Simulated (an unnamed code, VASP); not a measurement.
Two plane-wave programs on Si4Cl

```xyz
5
Lattice="3.8333 0.0000 0.0000 -1.9167 3.3198 0.0000 0.0000 0.0000 21.0084" Properties=species:S:1:pos:R:3 pbc="T T T"
Si    0.0000    2.2132    4.0000
Si    0.0000    0.0000    4.7825
Si    0.0000    0.0000    7.2526
Si    1.9167    1.1066    7.9084
Cl    3.1945    2.2132   11.0084
```

Alike in both runs: task single point; functional PBE; dispersion D3(BJ); k mesh 9 × 9 × 1; occupations gaussian, width 0.05 eV; collinear spin.

```csv
,VASP,unnamed code
version,VASP 6.6.1,unnamed code
potentials or method,"VASP PAW PBE potentials, release 64 (Si, Cl)","scalar-relativistic, plane waves, PAW"
plane-wave cutoff (eV),400,420
valence electrons in the cell,23,23
```

VASP gave:

| Quantity | Value |
| --- | --- |
| gap on the k mesh at the Fermi level (eV) | none |
| rms of the force components (eV/Å) | 0.321 |
| net moment per atom (μB) | 0.20 |
| size of the moment on the site where the two differ most (μB) | 0.47 |

Problem. Which values does the unnamed code return?

Solution. gap on the k mesh at the Fermi level (eV): none; rms of the force components (eV/Å): 0.321; net moment per atom (μB): 0.20; size of the moment on the site where the two differ most (μB): 0.60.

Site moments also hang on the region over which each program counts them. Atom by atom the forces differ by 0.003 eV/Å (rms over components). A gap of «none» marks a metal or a gap that the smearing closes.

Cost of the runs:

- unnamed code: 138 s of wall time on 1 thread of an Arm Neoverse N1, started by `dft run input.yaml --threads 1 --pin off --max-ram 3072MiB --backend cpu --events-out ev --progress --plain --runs-dir out`.

Each time is that of a single run on a shared host, so it is rough. A run may also have computed things that aren't shown. The unnamed code was a development build. These times show the scale of the cost.
